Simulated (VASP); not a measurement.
# SiC (P3m1) in VASP: single point with PBE

Aim: the single point of SiC with PBE.

Program: VASP 6.6.1. These are calculated values, not measurements. Logs are shortened: lines on timing, memory, paths and dates and some standing lists are left out, and cuts for length are marked.

## Step 1: The cell of the first run

It takes space group P3m1 (No. 156, trigonal). The conventional cell has a = 6.146 Å, b = 6.146 Å, c = 10.053 Å, α = 90.00°, β = 90.00°, γ = 120.00°. Si (site symmetry 3m) has 4 C at 1.85 to 1.99 Å within 2.5 Å. Within 2.5 Å of Si (site symmetry 3m) lie 4 C at 1.88 Å. Si (site symmetry m) has 4 C at 1.88 Å within 2.5 Å. Si (site symmetry m) has 4 C at 1.88 Å within 2.5 Å. Within 2.5 Å of Si (site symmetry m) lie 4 C at 1.88 Å. Si (site symmetry m) has 4 C at 1.88 Å within 2.5 Å. Within 2.5 Å of Si (site symmetry 3m) lie 4 C at 1.88 Å. Within 2.5 Å of Si (site symmetry 3m) lie 4 C at 1.88 Å.

## Step 2: Single point, PBE

INCAR reads:

```
SYSTEM = SiC
ALGO     = Normal         ! electronic algorithm
EDIFF    = 1E-6           ! SCF threshold, eV
ENCUT    = 600            ! plane-wave cutoff, eV
GGA      = PE             ! functional
GGA_COMPAT= .False.      
ISIF     = 2              ! what is computed and relaxed
ISMEAR   = 0              ! smearing method
LASPH    = .True.         ! aspherical terms in the spheres
LCHARG   = .False.        ! write CHGCAR
LREAL    = Auto         
LWAVE    = .False.        ! write WAVECAR
NBANDS   = 86             ! bands
NELM     = 120            ! most SCF steps
PREC     = Accurate       ! precision mode
SIGMA    = 0.01           ! smearing width, eV
```

KPOINTS reads:

```
k-points
0
Gamma
  4 4 3
  0 0 0
```

POSCAR reads:

```
SiC
1.0
    6.1460000000      0.0000000000      0.0000000000
   -3.0730000000      5.3225921317      0.0000000000
    0.0000000000      0.0000000000     10.0530000000
Si C
16 16
Direct
    0.0000000000      0.0000000000      0.2346000000
    0.0000000000      0.0000000000      0.7246000000
    0.1666666667      0.3333333333      0.4746000000
    0.3333333333      0.1666666667      0.9746000000
    0.0000000000      0.5000000000      0.2246000000
    0.0000000000      0.5000000000      0.7246000000
    0.1666666667      0.8333333333      0.4746000000
    0.3333333333      0.6666666667      0.9746000000
    0.5000000000      0.0000000000      0.2246000000
    0.5000000000      0.0000000000      0.7246000000
    0.6666666667      0.3333333333      0.4746000000
    0.8333333333      0.1666666667      0.9746000000
    0.5000000000      0.5000000000      0.2246000000
    0.5000000000      0.5000000000      0.7246000000
    0.6666666667      0.8333333333      0.4746000000
    0.8333333333      0.6666666667      0.9746000000
    0.0000000000      0.0000000000      0.0371000000
    0.0000000000      0.0000000000      0.5371000000
    0.1666666667      0.3333333333      0.2871000000
    0.3333333333      0.1666666667      0.7871000000
    0.0000000000      0.5000000000      0.0371000000
    0.0000000000      0.5000000000      0.5371000000
    0.1666666667      0.8333333333      0.2871000000
    0.3333333333      0.6666666667      0.7871000000
    0.5000000000      0.0000000000      0.0371000000
    0.5000000000      0.0000000000      0.5371000000
    0.6666666667      0.3333333333      0.2871000000
    0.8333333333      0.1666666667      0.7871000000
    0.5000000000      0.5000000000      0.0371000000
    0.5000000000      0.5000000000      0.5371000000
    0.6666666667      0.8333333333      0.2871000000
    0.8333333333      0.6666666667      0.7871000000
```

Potentials or basis: VASP PAW PBE potentials, release 64 (Si, C).

Command:

```sh
> cat potpaw_PBE.64/Si/POTCAR potpaw_PBE.64/C/POTCAR > POTCAR
> mpirun -np 1 vasp_std > vasp.out
```

OUTCAR:

```text
SYSTEM = SiC
   EDIFF = 1E-6
   ENCUT = 600
   GGA = PE
   ISIF = 2
   ISMEAR = 0
   LASPH = .True.
   LREAL = Auto
   NELM = 120
   PREC = Accurate

 ion  position               nearest neighbor table
   1  0.000  0.000  0.235-  31 1.85  19 1.85  23 1.85  17 1.99  15 2.99   3 2.99   7 2.99   9 3.07
                             9 3.07   5 3.07   5 3.07  13 3.07  13 3.07
   2  0.000  0.000  0.725-  20 1.88  32 1.88  28 1.88  18 1.88  10 3.07  10 3.07  14 3.07   6 3.07
                             6 3.07  14 3.07  15 3.08   4 3.08  16 3.08   3 3.08   7 3.08  12 3.08
   3  0.167  0.333  0.475-  30 1.88  18 1.88  22 1.88  19 1.88   1 2.99  11 3.07  11 3.07  15 3.07
                             7 3.07   7 3.07  15 3.07  13 3.08  14 3.08   2 3.08   5 3.08   6 3.08
   4  0.333  0.167  0.975-  17 1.88  29 1.88  25 1.88  20 1.88  12 3.07  12 3.07  16 3.07   8 3.07
                             8 3.07  16 3.07   2 3.08  13 3.08  14 3.08  10 3.08   9 3.08
   5  0.000  0.500  0.225-  27 1.88  23 1.88  19 1.88  21 1.88  13 3.07  13 3.07   9 3.07   9 3.07
                             1 3.07   1 3.07   8 3.08  11 3.08   7 3.08  12 3.08  16 3.08   3 3.08
   6  0.000  0.500  0.725-  24 1.88  28 1.88  32 1.88  22 1.88  14 3.07  14 3.07   2 3.07   2 3.07
                            10 3.07  10 3.07   8 3.08  11 3.08   7 3.08  12 3.08  16 3.08   3 3.08
   7  0.167  0.833  0.475-  26 1.88  22 1.88  18 1.88  23 1.88   1 2.99  15 3.07  15 3.07   3 3.07
                             3 3.07  11 3.07  11 3.07  10 3.08   9 3.08   6 3.08   5 3.08   2 3.08
   8  0.333  0.667  0.975-  21 1.88  25 1.88  29 1.88  24 1.88  16 3.07  16 3.07   4 3.07   4 3.07
                            12 3.07  12 3.07   6 3.08   5 3.08  10 3.08   9 3.08  13 3.08  14 3.08
   9  0.500  0.000  0.225-  23 1.88  27 1.88  31 1.88  25 1.88   5 3.07  13 3.07  13 3.07   5 3.07
                             1 3.07   1 3.07   7 3.08  12 3.08  11 3.08   8 3.08  15 3.08   4 3.08
  10  0.500  0.000  0.725-  28 1.88  24 1.88  20 1.88  26 1.88   2 3.07   2 3.07  14 3.07  14 3.07
[... 15 lines left out ...]
  19  0.167  0.333  0.287-   1 1.85  13 1.88   5 1.88   3 1.88
  20  0.333  0.167  0.787-   2 1.88  14 1.88  10 1.88   4 1.88
  21  0.000  0.500  0.037-   8 1.88  12 1.88  16 1.88   5 1.88
  22  0.000  0.500  0.537-  11 1.88   7 1.88   3 1.88   6 1.88
[... 8 lines left out ...]
  31  0.667  0.833  0.287-   1 1.85  13 1.88   9 1.88  15 1.88
  32  0.833  0.667  0.787-  14 1.88   2 1.88   6 1.88  16 1.88

  LATTYP: Found a hexagonal cell.
 ALAT       =     6.1460000000
 C/A-ratio  =     1.6356980150

  Lattice vectors:

 A1 = (   6.1460000000,   0.0000000000,   0.0000000000)
 A2 = (  -3.0730000000,   5.3225921317,   0.0000000000)
 A3 = (   0.0000000000,   0.0000000000,  10.0530000000)

Analysis of symmetry for initial positions (statically):
=====================================================================
 Subroutine PRICEL returns:
 Original cell was already a primitive cell.

 Routine SETGRP: Setting up the symmetry group for a
 hexagonal supercell.

 Subroutine GETGRP returns: Found  6 space group operations
 (whereof  6 operations were pure point group operations)
 out of a pool of 24 trial point group operations.

The static configuration has the point symmetry C_3v.

Analysis of symmetry for dynamics (positions and initial velocities):
=====================================================================
 Subroutine PRICEL returns:
 Original cell was already a primitive cell.

 Routine SETGRP: Setting up the symmetry group for a
 hexagonal supercell.

 Subroutine GETGRP returns: Found  6 space group operations
 (whereof  6 operations were pure point group operations)
 out of a pool of 24 trial point group operations.

The dynamic configuration has the point symmetry C_3v.

 Subroutine INISYM returns: Found  6 space group operations
 (whereof  6 operations are pure point group operations),
 and found     1 'primitive' translations

----------------------------------------------------------------------------------------

                                     Primitive cell

  volume of cell :     328.8603

  direct lattice vectors                    reciprocal lattice vectors
     6.146000000  0.000000000  0.000000000     0.162707452  0.093939191  0.000000000
    -3.073000000  5.322592132  0.000000000     0.000000000  0.187878382  0.000000000
     0.000000000  0.000000000 10.053000000     0.000000000  0.000000000  0.099472794

  length of vectors
     6.146000000  6.146000000 10.053000000     0.187878382  0.187878382  0.099472794

  position of ions in fractional coordinates (direct lattice)
     0.000000000  0.000000000  0.234600000
     0.000000000  0.000000000  0.724600000
     0.166666667  0.333333333  0.474600000
     0.333333333  0.166666667  0.974600000
[... 76 lines left out ...]
     0.000000000  0.046969596  0.000000000     0.000000000  0.250000000  0.000000000
     0.000000000  0.000000000  0.033157598     0.000000000  0.000000000  0.333333333

  Length of vectors
     0.046969596  0.046969596  0.033157598

  Shift w.r.t. Gamma in fractional coordinates (k-lattice)
     0.000000000  0.000000000  0.000000000

 Subroutine IBZKPT returns following result:
 ===========================================

 Found      9 irreducible k-points:

 Following reciprocal coordinates:
            Coordinates               Weight
  0.000000  0.000000  0.000000      1.000000
  0.250000  0.000000  0.000000      6.000000
  0.500000  0.000000  0.000000      3.000000
  0.250000  0.250000  0.000000      6.000000
  0.000000  0.000000  0.333333      2.000000
  0.250000  0.000000  0.333333      6.000000
  0.000000  0.250000  0.333333      6.000000
  0.500000  0.000000  0.333333      6.000000
  0.250000  0.250000  0.333333     12.000000
   k-points           NKPTS =      9   k-points in BZ     NKDIM =      9   number of bands    NBANDS=     86
   number of dos      NEDOS =    301   number of ions     NIONS =     32
   total plane-waves  NPLWV = 200000
   dimension x,y,z NGX =    50 NGY =   50 NGZ =   80
   dimension x,y,z NGXF=   100 NGYF=  100 NGZF=  160
   ions per type =              16  16
   NGX,Y,Z   is equivalent  to a cutoff of  13.52, 13.52, 13.23 a.u.
   NGXF,Y,Z  is equivalent  to a cutoff of  27.05, 27.05, 26.46 a.u.
 SYSTEM =  SiC
   PREC   = accura    normal or accurate (medium, high low for compatibility)
   ISTART =      0    job   : 0-new  1-cont  2-samecut
   ICHARG =      2    charge: 1-file 2-atom 10-const
   ISPIN  =      1    spin polarized calculation?
   LNONCOLLINEAR =      F non collinear calculations
   LSORBIT =      F    spin-orbit coupling
   LASPH  =      T    aspherical Exc in radial PAW
   ENCUT  =  600.0 eV  44.10 Ry    6.64 a.u.  12.28 12.28 20.08*2*pi/ulx,y,z
   NELM   =    120;   NELMIN=  2; NELMDL= -5     # of ELM steps
   EDIFF  = 0.1E-05   stopping-criterion for ELM
   LREAL  =      T    real-space projection
   EDIFFG = 0.1E-04   stopping-criterion for IOM
   NSW    =      0    number of steps for IOM
   IBRION =     -1    ionic relax: 0-MD 1-quasi-New 2-CG
   NFREE  =      0    steps in history (QN), initial steepest desc. (CG)
   ISIF   =      2    stress and relaxation
   ISYM   =      2    0-nonsym 1-usesym 2-fastsym
   POTIM  = 0.5000    time-step for ionic-motion
   TEBEG  =    0.0;   TEEND  =   0.0 temperature during run
   PSTRESS=    0.0 pullay stress
   NELECT =     128.0000    total number of electrons
   NUPDOWN=      -1.0000    fix difference up-down
   EMIN   =  10.00;   EMAX   =-10.00  energy-range for DOS
   EFERMI =   0.00;   METHOD = LEGACY
   ISMEAR =     0;   SIGMA  =   0.01  broadening in eV -4-tet -1-fermi 0-gaus
   EFERMI_NEDOS =   21; number of points for ismear=-14 and -15
   IALGO  =     38    algorithm
   IMIX   =      4    mixing-type and parameters
     AMIX     =   0.40;   BMIX     =  1.00
     AMIX_MAG =   1.60;   BMIX_MAG =  1.00
  volume/ion in A,a.u.               =      10.28        69.35
  Fermi-wavevector in a.u.,A,eV,Ry     =   1.195293  2.258776 19.438986  1.428725
  Thomas-Fermi vector in A             =   2.331262
   LORBIT       =      0    0 simple, 1 ext, 2 COOP (PROOUT), +10 PAW based schemes
   GGA     = PE    functional components
   LHFCALC =     F    Hartree Fock is set to
   AEXX    =    0.0000 exact exchange contribution
   IVDW    =     0    specifies the selected vdW correction
   LEPSILON=     F    determine dielectric tensor
   LRPA    =     F    only Hartree local field effects (RPA)
 non-spin polarized calculation
 Gauss-broadening in eV      SIGMA  =   0.01
  energy-cutoff  :      600.00
  volume of cell :      328.86
 maximum number of plane-waves:     11020
 NGX is ok and might be reduce to    50

 number of electron     128.0000010 magnetization

 Free energy of the ion-electron system (eV)
  ---------------------------------------------------
  ext. energy  EPLUGINS =         0.00000000
  ---------------------------------------------------
  free energy    TOTEN  =      -240.79721836 eV

  energy without entropy =     -240.79721836  energy(sigma->0) =     -240.79721836

 E-fermi :   8.3061     XC(G=0): -11.3821

 val. band max:        8.2522513098   @ k =   0.0000   0.0000   0.0000
 cond. band min:      10.4399315920   @ k =   0.0000   0.0000   0.0000
 fundamental gap:      2.1876802821
 Fermi energy:         8.3060753058

 k-point     1 :       0.0000    0.0000    0.0000
  band No.  band energies     occupation
      1      -7.2934      2.00000
      2      -6.1243      2.00000
      3      -6.0424      2.00000
      4      -3.8689      2.00000
      5      -3.8689      2.00000
      6      -3.8512      2.00000
[... 700 lines left out ...]
     75      13.9198      0.00000
     76      14.1070      0.00000
 [bands above 76 left out]

------------------------ aborting loop because EDIFF is reached ----------------------------------------

  FORCE on cell =-STRESS in cart. coord.  units (eV):
  Direction    XX          YY          ZZ          XY          YZ          ZX
  --------------------------------------------------------------------------------------
  -------------------------------------------------------------------------------------
  Total        9.4081986      9.4081986      9.4779172     -0.0000000      0.0000000      0.0000000
  in kB       45.8358862     45.8358862     46.1755491     -0.0000000      0.0000000      0.0000000
  external PRESSURE =      45.9491072 kB  Pullay stress =       0.0000000 kB

 VOLUME and BASIS-vectors are now :
 -----------------------------------------------------------------------------
  energy-cutoff  :      600.00
  volume of cell :      328.86
      direct lattice vectors                 reciprocal lattice vectors
     6.146000000  0.000000000  0.000000000     0.162707452  0.093939191  0.000000000
    -3.073000000  5.322592132  0.000000000     0.000000000  0.187878382  0.000000000
     0.000000000  0.000000000 10.053000000     0.000000000  0.000000000  0.099472794

 POSITION                                       TOTAL-FORCE (eV/Angst)
 -----------------------------------------------------------------------------------
      0.00000      0.00000      2.35843        -0.000000      0.000000     -2.196813
      0.00000      0.00000      7.28440        -0.000000      0.000000      0.207569
      0.00000      1.77420      4.77115        -0.000000      0.172882      0.179245
      1.53650      0.88710      9.79765        -0.198426     -0.114561      0.191518
     -1.53650      2.66130      2.25790        -0.090161     -0.052054     -0.099018
     -1.53650      2.66130      7.28440        -0.022544     -0.013016      0.108037
[... 24 lines left out ...]
      1.53650      4.43549      2.88622        -0.268646     -0.155103      0.216401
      3.07300      3.54839      7.91272        -0.000000     -0.031077     -0.225637
 -----------------------------------------------------------------------------------
    total drift:                               -0.000000     -0.000000     -0.072918

  FREE ENERGIE OF THE ION-ELECTRON SYSTEM (eV)
  ---------------------------------------------------
  free  energy   TOTEN  =      -240.7972183632 eV

  energy  without entropy=     -240.7972183632  energy(sigma->0) =     -240.79721836
```

Wall time 8.7 min (1 thread of Oxide Virtual Turin-like, shared host); peak memory 0.51 GiB.

What came out:

```
Free energy            : -240.7972 eV
Pressure               : 4.6 GPa
Largest force          : 2.197 eV/Å
Band gap on the k mesh : 2.19 eV
```

Forces in eV/Å, atoms in the order of the input:
```
Si   0.000  0.000 -2.197
Si   0.000  0.000  0.208
Si   0.000  0.173  0.179
Si  -0.198 -0.115  0.192
Si  -0.090 -0.052 -0.099
Si  -0.023 -0.013  0.108
Si   0.150 -0.086  0.179
Si   0.000  0.000  0.062
Si   0.000  0.104 -0.099
Si   0.000  0.026  0.108
Si   0.000  0.000  0.087
Si   0.198 -0.115  0.192
Si   0.090 -0.052 -0.099
Si   0.023 -0.013  0.108
Si  -0.150 -0.086  0.179
Si   0.000  0.229  0.192
C    0.000  0.000  0.775
C    0.000  0.000 -0.062
C    0.000  0.310  0.216
C    0.027  0.016 -0.226
C    0.002  0.001  0.079
C   -0.004 -0.003  0.024
C    0.269 -0.155  0.216
C    0.000  0.000 -0.181
C    0.000 -0.002  0.079
C    0.000  0.005  0.024
C    0.000  0.000 -0.111
C   -0.027  0.016 -0.226
C   -0.002  0.001  0.079
C    0.004 -0.003  0.024
C   -0.269 -0.155  0.216
C    0.000 -0.031 -0.226
```

Caveat: the cell stands under pressure; forces of over 1 eV/Å act on the atoms, so gaps and moduli don't describe the material at rest.
